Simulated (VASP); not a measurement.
Input of a VASP 6.6.1 run:

File INCAR:

```
SYSTEM = Al2Cu
  PREC = Accurate
  ENCUT = 520
  EDIFF = 1E-6
  ISMEAR = 0
  SIGMA = 0.1
  LREAL = .FALSE.
  LASPH = .TRUE.
  NELM = 100
  ALGO = Fast
  ISIF = 2
  LWAVE = .FALSE.
  LCHARG = .TRUE.
  GGA = PE
  LELF = .TRUE.
  LVHAR = .TRUE.
  NBANDS = 26
```

The input KPOINTS:

```
Automatic mesh
0
G
  10 10 10
  0 0 0
```

Contents of POSCAR:

```
Al2Cu
1.0
   -2.7659237252      2.7659237252      2.2257327879
    2.7659237252     -2.7659237252      2.2257327879
    2.7659237252      2.7659237252     -2.2257327879
Al Cu
4 2
Direct
    0.8434994924      0.6565005076      0.5000000000
    0.6565005076      0.1565005076      0.8130010152
    0.3434994924      0.8434994924      0.1869989848
    0.1565005076      0.3434994924      0.5000000000
    0.2500000000      0.2500000000      0.0000000000
    0.7500000000      0.7500000000      0.0000000000
```

Potentials or basis: VASP PAW PBE potentials, release 64 (Al, Cu).

Run with:

```console
$ cat potpaw_PBE.64/Al/POTCAR potpaw_PBE.64/Cu/POTCAR > POTCAR
$ mpirun -np 1 vasp_std > vasp.out
```

Task: What does it give for the band gap on the k mesh?

Result: Zero (bands 17 and 18 overlap by 5.22 eV).

Task: Predict the pressure.

Result: 50.1 GPa.

Task: What does it give for the largest force?

Result: 0.009 eV/Å.

Forces in eV/Å, atoms in the order of the input:
```
Al   0.007 -0.007  0.000
Al   0.007  0.007  0.000
Al  -0.007 -0.007  0.000
Al  -0.007  0.007  0.000
Cu   0.000  0.000  0.000
Cu   0.000  0.000  0.000
```

Caveat: the cell stands under pressure.

Time and hardware: the PBE single point behind this (6 atoms in its input) took 8.1 min of wall time on one MPI rank of Intel Xeon 8259CL. The host was shared with other jobs.
